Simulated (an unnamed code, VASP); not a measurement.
# One calculation of WF, two programs

INCAR

```
ALGO = Normal
EDIFF = 1E-7
ENCUT = 520
GGA = PS
GGA_COMPAT = False
ISIF = 2
ISMEAR = 0
KPAR = 2
LASPH = True
LCHARG = True
LMAXMIX = 4
LORBIT = 11
LORBMOM = True
LREAL = False
LSORBIT = True
LVHAR = True
LWAVE = False
MAGMOM = 0 0 0 0 0 1
NBANDS = 33
NELM = 150
PREC = Accurate
SIGMA = 0.0994
```

KPOINTS

```
k-points
0
Gamma
  11 11 10
```

Contents of POSCAR:

```
WF
1.0
    1.5206208100      2.6337914800      0.0000000000
   -1.5206208100      2.6337914800      0.0000000000
    0.0000000000      0.0000000000      2.9701811100
F W
1 1
Direct
    0.0000000000      0.0000000000      0.0000000000
    0.6666700000      0.6666600000      0.5000000000
```

Input for the unnamed code:

```yaml
crystal:
  lattice:
    - [1.52062081, 2.63379148, 0.0]
    - [-1.52062081, 2.63379148, 0.0]
    - [0.0, 0.0, 2.97018111]
  atoms:
    - { symbol: F, position: [0.0, 0.0, 0.0] }
    - { symbol: W, position: [0.66667, 0.66666, 0.5], spin: 1, spin_axis: [0.0, 0.0, 1.0] }
  symmetry: { tolerance: 0.0003 }
kpoints:
  mp_grid: { grid: [11, 11, 10], shift: [0, 0, 0] }
  band_path:
    path:
      - [0.0, 0.0, 0.0]
      - [0.5, 0.5, 0.0]
      - [0.33333333, 0.66666667, 0.0]
      - [0.0, 0.0, 0.0]
      - [0.0, 0.0, 0.5]
      - [0.5, 0.5, 0.5]
      - [0.33333333, 0.66666667, 0.5]
      - [0.0, 0.0, 0.5]
      - [0.5, 0.5, 0.5]
      - [0.5, 0.5, 0.0]
      - [0.33333333, 0.66666667, 0.5]
    npoints: 6
magnetization:
  noncollinear: true
  spin_orbit: true
scf:
  occupations: { method: gaussian, width: 0.0994 }
  lower_state_search: "off"
  max_iter: 200
hamiltonian:
  pseudopotentials: { kind: paw_fr }
  xc: pbesol
basis:
  ecutwfc: 420
  fft_grid_basis: typed
output:
  forces: true
  stress: true
  eigenvalues: true
  bader: true
  populations: true
  elf: true
  write_potential: true
  volumetric_format: npy
  dos:
    e_range: [-12, 8]
    de: 0.05
    projected: { site_lists: { F: [F], W: [W] } }
    method: { smearing: { sigma: 0.1, scheme: gaussian } }
checkpoint:
  read: saved_state
```

Alike in both runs: task single point; functional PBEsol; k mesh 11 × 11 × 10; occupations gaussian, width 0.0994 eV; non-collinear spin, spin-orbit coupling.

|  | VASP | unnamed code |
| --- | --- | --- |
| version | VASP 6.6.1 | unnamed code |
| potentials or method | VASP PAW PBE potentials, release 64 (F, W_sv) | PAW plane waves |
| plane-wave cutoff (eV) | 520 | 420 |
| valence electrons in the cell | 21 | 21 |

```tsv
	VASP	unnamed code	unnamed code less VASP
pressure (GPa)	20.8	19.8	-1.00
traceless stress, the component that is largest in VASP (GPa)	11.86	11.66	-0.194
net moment per atom (μB)	0.00	0.00	0.000
```

VASP's potentials were made for PBE, not for PBEsol. The unnamed code's warnings: seeded moment not kept, stress scf threshold loose, structure snapped to symmetry.
